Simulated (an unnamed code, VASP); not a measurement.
**One calculation of NiN2, two programs**

```
Ni N
1.0
     0.00000    2.33000    2.33000
     2.33000    0.00000    2.33000
     2.33000    2.33000    0.00000
Ni N
1 2
Direct
  0.00000 0.00000 0.00000
  0.25000 0.25000 0.25000
  0.75000 0.75000 0.75000
```

Alike in both runs: functional PBE; k mesh 18 × 18 × 18; occupations gaussian, width 0.1 eV; no spin polarisation.

The unnamed code relaxed the structure, and its values are those at the end. VASP's run is a single point on that final structure, the one shown.

|  | VASP | unnamed code |
| --- | --- | --- |
| version | VASP 6.6.1 | unnamed code |
| potentials or method | VASP PAW PBE potentials, release 64 (Ni, N) | scalar-relativistic, plane waves, PAW |
| plane-wave cutoff (eV) | 600 | 420 |
| valence electrons in the cell | 20 | 28 |

```tsv
	VASP	unnamed code	unnamed code less VASP
gap on the k mesh at the Fermi level (eV)	none	none	-
pressure (GPa)	0.0	0.0	+0.03
```

A gap of «none» marks a metal or a gap that the smearing closes. The functional is the same, so the differences come from potentials, cutoffs and numerics. VASP's potentials hold 20 valence electrons a cell and the unnamed code's 28, so a difference there can come from the potentials and not from the codes.

Time and hardware:

- unnamed code: 24 s of wall time on 1 thread of an Arm Neoverse V1, started by `dft run input.yaml --threads 1 --pin off --max-ram 2560MiB --backend cpu --events-out ev --progress --plain --runs-dir out`.

Each time is that of a single run on a host shared with other jobs, which can slow it. The unnamed code's time covers its whole relaxation, of 4 steps. The unnamed code was a development build.
